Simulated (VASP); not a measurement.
# InAs in VASP: notebook

InAs is run at these levels: PBE+D3(BJ); tasks: single point.

Everything below comes from runs of VASP 6.6.1. Logs are shortened: lines on timing, memory, paths and dates and some standing lists are left out, and cuts for length are marked.

**1. The cell of the first run**

The cell holds a slab with vacuum, 4 atoms: a = 4.335 Å, b = 4.335 Å, c = 18.839 Å, α = 90.00°, β = 90.00°, γ = 120.00°.

**2. Single point, PBE+D3(BJ) (layers slid over each other)**

INCAR

```
ALGO = Normal ; DIPOL = 0.5 0.5 0.413
EDIFF = 1E-6 ; ENCUT = 400
GGA = PE ; GGA_COMPAT = False
IDIPOL = 3 ; ISIF = 2
ISMEAR = 0 ; IVDW = 12
LASPH = True ; LCHARG = False
LDIPOL = True ; LREAL = False
LWAVE = False ; NBANDS = 26
NELM = 120 ; NELMDL = -8
PREC = Accurate ; SIGMA = 0.05
```

KPOINTS

```
k-points
0
Gamma
  6 6 1
```

POSCAR

```
InAs
1.0
    4.3353547912      0.0000000000      0.0000000000
   -2.1676773956      3.7545273836      0.0000000000
    0.0000000000      0.0000000000     18.8390652132
In As
2 2
Direct
    0.3333333333      0.6666666667      0.2744049425
    1.3333333333     -0.3333333333      0.5880899656
    0.6666666667      0.3333333333      0.2388653550
    1.0000000000      0.0000000000      0.5525503781
```

Potentials or basis: VASP PAW PBE potentials, release 64 (In_d, As).

Launch:

```
cat potpaw_PBE.64/In_d/POTCAR potpaw_PBE.64/As/POTCAR > POTCAR
mpirun -np 1 vasp_std > vasp.out
```

OUTCAR:

```text
EDIFF = 1E-6
   ENCUT = 400
   GGA = PE
   ISIF = 2
   ISMEAR = 0
   IVDW = 12
   LASPH = True
   LREAL = False
   NELM = 120
   NELMDL = -8
   PREC = Accurate
 IVDW          = 12

 ion  position               nearest neighbor table
   1  0.333  0.667  0.274-   3 2.59   3 2.59   3 2.59
   2  0.333  0.667  0.588-   4 2.59   4 2.59   4 2.59
   3  0.667  0.333  0.239-   1 2.59   1 2.59   1 2.59
   4  0.000  0.000  0.553-   2 2.59   2 2.59   2 2.59

  LATTYP: Found a hexagonal cell.
 ALAT       =     4.3353547912
 C/A-ratio  =     4.3454494777

  Lattice vectors:

 A1 = (   4.3353547912,   0.0000000000,   0.0000000000)
 A2 = (  -2.1676773956,   3.7545273836,   0.0000000000)
 A3 = (   0.0000000000,   0.0000000000,  18.8390652132)

Analysis of symmetry for initial positions (statically):
=====================================================================
 Subroutine PRICEL returns:
 Original cell was already a primitive cell.

 Routine SETGRP: Setting up the symmetry group for a
 hexagonal supercell.

 Subroutine GETGRP returns: Found  6 space group operations
 (whereof  6 operations were pure point group operations)
 out of a pool of 24 trial point group operations.

The static configuration has the point symmetry C_3v.

Analysis of symmetry for dynamics (positions and initial velocities):
=====================================================================
 Subroutine PRICEL returns:
 Original cell was already a primitive cell.

 Routine SETGRP: Setting up the symmetry group for a
 hexagonal supercell.

 Subroutine GETGRP returns: Found  6 space group operations
 (whereof  6 operations were pure point group operations)
 out of a pool of 24 trial point group operations.

The dynamic configuration has the point symmetry C_3v.

 Subroutine INISYM returns: Found  6 space group operations
 (whereof  6 operations are pure point group operations),
 and found     1 'primitive' translations

----------------------------------------------------------------------------------------

                                     Primitive cell

  volume of cell :     306.6474

  direct lattice vectors                    reciprocal lattice vectors
     4.335354791  0.000000000  0.000000000     0.230661629  0.133172554  0.000000000
    -2.167677396  3.754527384  0.000000000     0.000000000  0.266345108  0.000000000
     0.000000000  0.000000000 18.839065213     0.000000000  0.000000000  0.053081190

  length of vectors
     4.335354791  4.335354791 18.839065213     0.266345108  0.266345108  0.053081190

  position of ions in fractional coordinates (direct lattice)
     0.333333333  0.666666667  0.274404942
     0.333333333  0.666666667  0.588089966
     0.666666667  0.333333333  0.238865355
     0.000000000  0.000000000  0.552550378

  ion indices of the primitive-cell ions
   primitive index   ion index
                 1           1
                 2           2
                 3           3
                 4           4

----------------------------------------------------------------------------------------

 KPOINTS: k-points

Automatic generation of k-mesh.
 Grid dimensions read from file:
 generate k-points for:    6    6    1

 Generating k-lattice:

  Cartesian coordinates                     Fractional coordinates (reciprocal lattice)
     0.038443605  0.022195426  0.000000000     0.166666667 -0.000000000  0.000000000
     0.000000000  0.044390851  0.000000000     0.000000000  0.166666667  0.000000000
     0.000000000  0.000000000  0.053081190     0.000000000  0.000000000  1.000000000

  Length of vectors
     0.044390851  0.044390851  0.053081190

  Shift w.r.t. Gamma in fractional coordinates (k-lattice)
     0.000000000  0.000000000  0.000000000

 Subroutine IBZKPT returns following result:
 ===========================================

 Found      7 irreducible k-points:

 Following reciprocal coordinates:
            Coordinates               Weight
  0.000000  0.000000  0.000000      1.000000
  0.166667  0.000000  0.000000      6.000000
  0.333333  0.000000  0.000000      6.000000
  0.500000  0.000000  0.000000      3.000000
  0.166667  0.166667  0.000000      6.000000
  0.333333  0.166667  0.000000     12.000000
  0.333333  0.333333  0.000000      2.000000
   k-points           NKPTS =      7   k-points in BZ     NKDIM =      7   number of bands    NBANDS=     26
   number of dos      NEDOS =    301   number of ions     NIONS =      4
   total plane-waves  NPLWV =  98784
   dimension x,y,z NGX =    28 NGY =   28 NGZ =  126
   dimension x,y,z NGXF=    56 NGYF=   56 NGZF=  252
   ions per type =               2   2
   NGX,Y,Z   is equivalent  to a cutoff of  10.74, 10.74, 11.12 a.u.
   NGXF,Y,Z  is equivalent  to a cutoff of  21.47, 21.47, 22.24 a.u.
 SYSTEM =  unknown system
   PREC   = accura    normal or accurate (medium, high low for compatibility)
   ISTART =      0    job   : 0-new  1-cont  2-samecut
   ICHARG =      2    charge: 1-file 2-atom 10-const
   ISPIN  =      1    spin polarized calculation?
   LNONCOLLINEAR =      F non collinear calculations
   LSORBIT =      F    spin-orbit coupling
   LASPH  =      T    aspherical Exc in radial PAW
   ENCUT  =  400.0 eV  29.40 Ry    5.42 a.u.   7.07  7.07 30.72*2*pi/ulx,y,z
   NELM   =    120;   NELMIN=  2; NELMDL= -8     # of ELM steps
   EDIFF  = 0.1E-05   stopping-criterion for ELM
   LREAL  =      F    real-space projection
   EDIFFG = 0.1E-04   stopping-criterion for IOM
   NSW    =      0    number of steps for IOM
   IBRION =     -1    ionic relax: 0-MD 1-quasi-New 2-CG
   NFREE  =      0    steps in history (QN), initial steepest desc. (CG)
   ISIF   =      2    stress and relaxation
   ISYM   =      2    0-nonsym 1-usesym 2-fastsym
   POTIM  = 0.5000    time-step for ionic-motion
   TEBEG  =    0.0;   TEEND  =   0.0 temperature during run
   PSTRESS=    0.0 pullay stress
   NELECT =      36.0000    total number of electrons
   NUPDOWN=      -1.0000    fix difference up-down
   EMIN   =  10.00;   EMAX   =-10.00  energy-range for DOS
   EFERMI =   0.00;   METHOD = LEGACY
   ISMEAR =     0;   SIGMA  =   0.05  broadening in eV -4-tet -1-fermi 0-gaus
   EFERMI_NEDOS =   21; number of points for ismear=-14 and -15
   IALGO  =     38    algorithm
   IMIX   =      4    mixing-type and parameters
     AMIX     =   0.40;   BMIX     =  1.00
     AMIX_MAG =   1.60;   BMIX_MAG =  1.00
  volume/ion in A,a.u.               =      76.66       517.34
  Fermi-wavevector in a.u.,A,eV,Ry     =   0.801609  1.514821  8.742790  0.642577
  Thomas-Fermi vector in A             =   1.909129
   LORBIT       =      0    0 simple, 1 ext, 2 COOP (PROOUT), +10 PAW based schemes
   GGA     = PE    functional components
   LHFCALC =     F    Hartree Fock is set to
   AEXX    =    0.0000 exact exchange contribution
   IVDW    =    12    specifies the selected vdW correction
   LEPSILON=     F    determine dielectric tensor
   LRPA    =     F    only Hartree local field effects (RPA)
 non-spin polarized calculation
 Gauss-broadening in eV      SIGMA  =   0.05
  energy-cutoff  :      400.00
  volume of cell :      306.65
 maximum number of plane-waves:      5613
   NGX = 15   NGY = 15   NGZ = 61

 number of electron      36.0000000 magnetization

 dipolmoment           0.000000      0.000000     -0.153273 electrons x Angstroem

 Free energy of the ion-electron system (eV)
  ---------------------------------------------------
  ext. energy  EPLUGINS =         0.00000000
  ---------------------------------------------------
  free energy    TOTEN  =       -13.81452674 eV

  energy without entropy =      -13.81366207  energy(sigma->0) =      -13.81409441

 E-fermi :  -1.3144     XC(G=0):  -4.3313

 val. band max:       -1.3708786851   @ k =   0.0000   0.0000   0.0000
 cond. band min:      -1.2723508737   @ k =   0.0000   0.0000   0.0000
 fundamental gap:      0.0985278114
 Fermi energy:        -1.3144070416

 k-point     1 :       0.0000    0.0000    0.0000
  band No.  band energies     occupation
      1     -16.1990      2.00000
      2     -16.0844      2.00000
      3     -16.0844      2.00000
      4     -15.9985      2.00000
      5     -15.9985      2.00000
      6     -15.4596      2.00000
[... 18 lines left out ...]
     25       3.0206      0.00000
     26       3.6231      0.00000

 k-point     2 :       0.1667    0.0000    0.0000
  band No.  band energies     occupation
      1     -16.1946      2.00000
      2     -16.0938      2.00000
      3     -16.0798      2.00000
      4     -16.0027      2.00000
      5     -15.9898      2.00000
      6     -15.4554      2.00000
[... 18 lines left out ...]
     25       3.3826      0.00000
     26       3.6645      0.00000

 k-point     3 :       0.3333    0.0000    0.0000
  band No.  band energies     occupation
      1     -16.1979      2.00000
      2     -16.1011      2.00000
      3     -16.0741      2.00000
      4     -16.0105      2.00000
      5     -15.9685      2.00000
      6     -15.4589      2.00000
[... 18 lines left out ...]
     25       4.3602      0.00000
     26       4.9811      0.00000

 k-point     4 :       0.5000    0.0000    0.0000
  band No.  band energies     occupation
      1     -16.2054      2.00000
      2     -16.0995      2.00000
      3     -16.0726      2.00000
      4     -16.0138      2.00000
      5     -15.9564      2.00000
      6     -15.4665      2.00000
[... 18 lines left out ...]
     25       4.8340      0.00000
     26       5.3619      0.00000

 k-point     5 :       0.1667    0.1667    0.0000
  band No.  band energies     occupation
      1     -16.1929      2.00000
      2     -16.1021      2.00000
      3     -16.0760      2.00000
      4     -16.0075      2.00000
      5     -15.9762      2.00000
      6     -15.4538      2.00000
[... 18 lines left out ...]
     25       3.4308      0.00000
     26       4.3382      0.00000

 k-point     6 :       0.3333    0.1667    0.0000
  band No.  band energies     occupation
      1     -16.1972      2.00000
      2     -16.1018      2.00000
      3     -16.0754      2.00000
      4     -16.0110      2.00000
      5     -15.9630      2.00000
      6     -15.4583      2.00000
[... 18 lines left out ...]
     25       4.4334      0.00000
     26       4.7678      0.00000

 k-point     7 :       0.3333    0.3333    0.0000
  band No.  band energies     occupation
      1     -16.1926      2.00000
      2     -16.1022      2.00000
      3     -16.0779      2.00000
      4     -16.0092      2.00000
      5     -15.9652      2.00000
      6     -15.4538      2.00000
[... 18 lines left out ...]
     25       4.3669      0.00000
     26       4.6876      0.00000

------------------------ aborting loop because EDIFF is reached ----------------------------------------

 vacuum level on the upper side and lower side of the slab       (xc-potential included)        -0.950         0.679

 Edisp (eV)   -0.60819

 E8    (eV) :    -0.2872

  FORCE on cell =-STRESS in cart. coord.  units (eV):
  Direction    XX          YY          ZZ          XY          YZ          ZX
  --------------------------------------------------------------------------------------
  -------------------------------------------------------------------------------------
  Total      -0.00513    -0.00513    -0.35325    -0.00000    -0.00000     0.00000
  in kB      -0.02678    -0.02678    -1.84568    -0.00000    -0.00000     0.00000
  external pressure =       -0.63 kB  Pullay stress =        0.00 kB

 VOLUME and BASIS-vectors are now :
 -----------------------------------------------------------------------------
  energy-cutoff  :      400.00
  volume of cell :      306.65
      direct lattice vectors                 reciprocal lattice vectors
     4.335354791  0.000000000  0.000000000     0.230661629  0.133172554  0.000000000
    -2.167677396  3.754527384  0.000000000     0.000000000  0.266345108  0.000000000
     0.000000000  0.000000000 18.839065213     0.000000000  0.000000000  0.053081190

 POSITION                                       TOTAL-FORCE (eV/Angst)
 -----------------------------------------------------------------------------------
     -0.00000      2.50302      5.16953        -0.000000      0.000000      0.069184
     -0.00000      2.50302     11.07907        -0.000000      0.000000     -0.016917
      2.16768      1.25151      4.50000         0.000000     -0.000000     -0.012001
      0.00000      0.00000     10.40953         0.000000     -0.000000     -0.040267
 -----------------------------------------------------------------------------------
    total drift:                               -0.000002      0.000002     -0.002062

  FREE ENERGIE OF THE ION-ELECTRON SYSTEM (eV)
  ---------------------------------------------------
  free  energy   TOTEN  =       -14.4227154179 eV

  energy  without entropy=      -14.4218507445  energy(sigma->0) =      -14.42228308

 vacuum level on the upper side and lower side of the slab         2.258         3.978
```

Run time: 65 s. Hardware: 1 thread of Intel Xeon 8481C, shared host; peak memory 0.31 GiB.

Results:

- Free energy: -14.4227 eV
- Largest force: 0.069 eV/Å
- Band gap on the k mesh: 0.10 eV
- Dispersion energy per atom: -0.152 eV

Forces in eV/Å, atoms in the order of the input:
```
In   0.000  0.000  0.069
In   0.000  0.000 -0.017
As   0.000  0.000 -0.012
As   0.000  0.000 -0.040
```

Caveat: the cell differs from its parent crystal (layers slid over each other); semilocal functionals underestimate gaps, and a narrow one can read as zero; spin-orbit coupling is left out, which moves the levels of the heavy elements.

**3. Single point, PBE+D3(BJ) (layers slid over each other)**

INCAR

```
SYSTEM = InAs
PREC = Accurate
ENCUT = 400
EDIFF = 1E-6
ISMEAR = 0
SIGMA = 0.05
LREAL = .FALSE.
LASPH = .TRUE.
NELM = 120
ALGO = Normal
ISIF = 2
LWAVE = .FALSE.
LCHARG = .FALSE.
LDIPOL = .TRUE.
IDIPOL = 3
DIPOL = 0.5 0.5 0.398
GGA = PE
IVDW = 12
NBANDS = 26
GGA_COMPAT = .FALSE.
NELMDL = -8
```

KPOINTS

```
regular mesh
0
G
  6 6 1
  0 0 0
```

POSCAR

```
InAs
1.0
    4.3353547912      0.0000000000      0.0000000000
   -2.1676773956      3.7545273836      0.0000000000
    0.0000000000      0.0000000000     18.8390652132
In As
2 2
Direct
    0.3333333333      0.6666666667      0.2744049425
    1.3333333333     -0.3333333333      0.5562412516
    0.6666666667      0.3333333333      0.2388653550
    1.0000000000      0.0000000000      0.5207016641
```

Potentials or basis: VASP PAW PBE potentials, release 64 (In_d, As).

Launch:

```
cat potpaw_PBE.64/In_d/POTCAR potpaw_PBE.64/As/POTCAR > POTCAR
mpirun -np 1 vasp_std > vasp.out
```

Wall time 65 s (1 thread of Intel Xeon 8481C, shared host); peak memory 0.32 GiB.

It converged, with:

| Quantity | Value |
| --- | --- |
| Free energy | -14.4669 eV |
| Largest force | 0.096 eV/Å |
| Band gap on the k mesh | 0.10 eV |
| Dispersion energy per atom | -0.161 eV |

Forces on the atoms (eV/Å):
```
In   0.000  0.000  0.096
In   0.000  0.000 -0.024
As   0.000  0.000 -0.004
As   0.000  0.000 -0.068
```

Levels at points of the mesh, in eV from the valence-band top:
```tsv
k point	band 15	band 16	band 17	band 18	band 19	band 20	band 21	band 22
(0.00, 0.00, 0.00)	-0.75	-0.75	0.00	0.00	0.10	0.85	2.42	3.61
(0.50, 0.00, 0.00)	-1.99	-1.24	-1.23	-0.47	0.94	1.63	2.04	2.77
```

Caveat: the cell differs from its parent crystal (layers slid over each other); semilocal functionals underestimate gaps, and a narrow one can read as zero; spin-orbit coupling is left out, which moves the levels of the heavy elements.
